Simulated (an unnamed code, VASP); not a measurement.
# Two plane-wave programs on In3BiSb2

Contents of POSCAR:

```
In3BiSb2
1.0
    4.6850197756      0.0000000000      0.0000000000
   -2.3425098878      4.0573461429      0.0000000000
    0.0000000000      0.0000000000     11.4740804193
Sb Bi In
2 1 3
Direct
    0.0000000000      0.0000000000      0.0027971533
    0.3333333333      0.6666666667      0.3312559223
    0.6666666667      0.3333333333      0.6656864263
    0.3333333333      0.6666666667      0.0833243461
    0.6666666667      0.3333333333      0.4115834924
    0.0000000000      0.0000000000      0.7553526596
```

INCAR.step1

```
ALGO = Normal ; EDIFF = 1E-4
ENCUT = 520 ; GGA = PE
ISMEAR = -1 ; LASPH = T
LCHARG = F ; LREAL = F
LWAVE = T ; NBANDS = 41
NELM = 60 ; PREC = Accurate
SIGMA = 0.02
```

The input INCAR.step2:

```
ALGO = Normal ; EDIFF = 1E-7
ENCUT = 520 ; ISIF = 2
ISMEAR = -1 ; ISTART = 1
LASPH = T ; LCHARG = F
LMIXTAU = T ; LREAL = F
LWAVE = F ; METAGGA = R2SCAN
NBANDS = 41 ; NELM = 60
PREC = Accurate ; SIGMA = 0.02
```

The input KPOINTS:

```
k-points
0
Gamma
  6 6 2
```

Input for the unnamed code:

```yaml
crystal:
  lattice:
    - [4.6850197756, 0.0, 0.0]
    - [-2.3425098878, 4.0573461429, 0.0]
    - [0.0, 0.0, 11.4740804193]
  atoms:
    - { symbol: Sb, position: [0.0, 0.0, 0.0027971533] }
    - { symbol: Sb, position: [0.3333333333, 0.6666666667, 0.3312559223] }
    - { symbol: Bi, position: [0.6666666667, 0.3333333333, 0.6656864263] }
    - { symbol: In, position: [0.3333333333, 0.6666666667, 0.0833243461] }
    - { symbol: In, position: [0.6666666667, 0.3333333333, 0.4115834924] }
    - { symbol: In, position: [0.0, 0.0, 0.7553526596] }
kpoints:
  mp_grid: { grid: [6, 6, 2] }
hamiltonian:
  xc: r2scan
scf:
  occupations: { method: fermi_dirac, width: 0.02 }
  n_extra_bands: 5
output:
  forces: true
  stress: true
  eigenvalues: true
```

Alike in both runs: task single point; functional r2SCAN; k mesh 6 × 6 × 2; occupations fermi-dirac, width 0.02 eV; no spin polarisation.

|  | VASP | unnamed code |
| --- | --- | --- |
| version | VASP 6.6.1 | unnamed code |
| potentials or method | VASP PAW PBE potentials, release 64 (Sb, Bi_d, In_d) | plane waves, PAW |
| plane-wave cutoff (eV) | 520 | 500 |
| valence electrons in the cell | 64 | 84 |

|  | VASP | unnamed code | unnamed code less VASP |
| --- | --- | --- | --- |
| pressure (GPa) | 0.0 | 0.0 | +0.01 |

VASP's potentials were made for PBE, not for r2SCAN. VASP's potentials hold 64 valence electrons a cell and the unnamed code's 84, so a difference there can come from the potentials and not from the codes.

Spin-orbit coupling is off throughout.

How long it took:

- unnamed code: 13 s of wall time on 2 threads of an Arm Neoverse V2, started by `dft run input.yaml --threads 2 --pin off --max-ram 3686MiB --backend cpu --events-out ev --progress --plain --runs-dir out`.

Each time is that of a single run on a shared host, so it is rough. A time includes anything else that the run computed. The unnamed code was a development build. These times show the scale of the cost.
